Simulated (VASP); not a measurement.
# BeH2: relaxation of cell and atoms with PBE

BeH2:

```
CELL_PARAMETERS angstrom
0.00000 2.26788 2.26788
2.26788 0.00000 2.26788
2.26788 2.26788 0.00000
ATOMIC_POSITIONS crystal
Be 0.00000 0.00000 0.00000
H 0.25000 0.25000 0.25000
H 0.75000 0.75000 0.75000
```

The cell was generated, and may not be a known phase.

```
Program                : VASP 6.6.1
Task                   : relaxation of cell and atoms
Functional             : PBE
Potentials or basis    : VASP PAW PBE potentials, release 64 (Be, H)
Cutoff                 : 600 eV
k mesh                 : 6 × 6 × 6
Occupations            : gaussian, width 0.1 eV
Spin                   : no spin polarisation
Dipole correction      : no
Further INCAR settings : ALGO = Normal; EDIFF = 1e-07; IBRION = 2; EDIFFG = -0.04; NSW = 90; ISIF = 3
```

```json
{"Relaxed volume": "5.13 Å³/atom", "Relaxed cell": "a = 2.793 Å, b = 2.793 Å, c = 2.793 Å, α = 60.00°, β = 60.00°, γ = 60.00°", "Space group after relaxing (to 0.1 Å)": "Fm-3m (No. 225)", "Energy gained by relaxing": "217.9 meV/atom", "Ionic steps": "6", "Pressure after relaxing": "0.0 GPa", "Band gap on the k mesh": "zero (bands 2 and 3 overlap by 4.88 eV)"}
```

The path:
```tsv
step	energy change (eV)	largest force (eV/Å)	pressure (GPa)	volume (Å³)
1	0.0000	0.0000	-19.80	23.33
2	-0.3545	0.0000	-16.39	20.23
3	-0.6140	0.0000	-7.72	16.95
4	-0.2090	0.0000	45.08	11.50
5	-0.6518	0.0000	-1.94	15.74
6	-0.6538	0.0000	0.05	15.40
```

Final structure:
```
CELL_PARAMETERS angstrom
0.00000 1.97479 1.97479
1.97479 0.00000 1.97479
1.97479 1.97479 0.00000
ATOMIC_POSITIONS crystal
Be 0.00000 0.00000 0.00000
H 0.25000 0.25000 0.25000
H 0.75000 0.75000 0.75000
```

Levels at points of the mesh, in eV from the Fermi level:
```tsv
k point	band 1	band 2	band 3	band 4	band 5	band 6
(0.00, 0.00, 0.00)	-14.04	3.83	9.33	9.33	9.33	14.92
(0.50, 0.00, 0.00)	-8.63	-7.52	7.18	7.18	10.55	10.56
(0.50, 0.50, 0.00)	-8.52	-1.32	-1.04	3.00	3.00	10.56
```

It took 18 s on 1 thread of Intel Xeon 8259CL, with other jobs on the host, peak memory 0.16 GiB.

Caveat: the k points lie up to 0.46 Å⁻¹ apart in the final cell, too coarse for converged energies and pressures of a metal; the volume moved by over 15 % at a fixed basis, so the end points are rough.
